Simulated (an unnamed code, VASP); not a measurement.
**TiSi in VASP and in the unnamed code**

```
Ti Si
1.0
     0.00000    2.68334    2.68334
     2.68334    0.00000    2.68334
     2.68334    2.68334    0.00000
Ti Si
1 1
Cartesian
  0.0000 0.0000 0.0000
  1.3417 1.3417 1.3417
```

Alike in both runs: task relaxation of cell and atoms; functional r2SCAN; k mesh 6 × 6 × 6; occupations gaussian, width 0.1 eV; no spin polarisation.

|  | VASP | unnamed code |
| --- | --- | --- |
| version | VASP 6.6.1 | unnamed code |
| potentials or method | VASP PAW PBE potentials, release 64 (Ti_sv, Si), cutoff 600 eV | scalar-relativistic, plane waves, PAW |
| valence electrons in the cell | 16 | 16 |

```tsv
	VASP	unnamed code	unnamed code less VASP
gap on the k mesh at the Fermi level, each at its own relaxed structure (eV)	0.35	0.34	-0.006
relaxed volume (Å³/atom)	24.33	24.26	-0.070
relaxed length of the cell vector where the two differ most in proportion (Å)	4.098	4.094	-0.0039
```

VASP's potentials were made for PBE, not for r2SCAN.

Noted on VASP's run: the volume moved by over 15 %.

Run times:

|  | VASP | unnamed code |
| --- | --- | --- |
| wall time | not given | 24 s |
| run on | 1 core | 1 thread |
| processor | Intel Xeon 8259CL | Intel Xeon Platinum 8259CL (Skylake/Cascade Lake) |
| launch command | `mpirun -np 1 vasp_std > vasp.out` | `dft run input.yaml --threads 1 --pin off --max-ram 2560MiB --backend cpu --events-out ev --progress --plain --runs-dir out` |

Each time is that of a single run on a host shared with other jobs, which can slow it. The unnamed code's time covers its whole relaxation, of 5 steps. The unnamed code was a development build. These times show the scale of the cost.
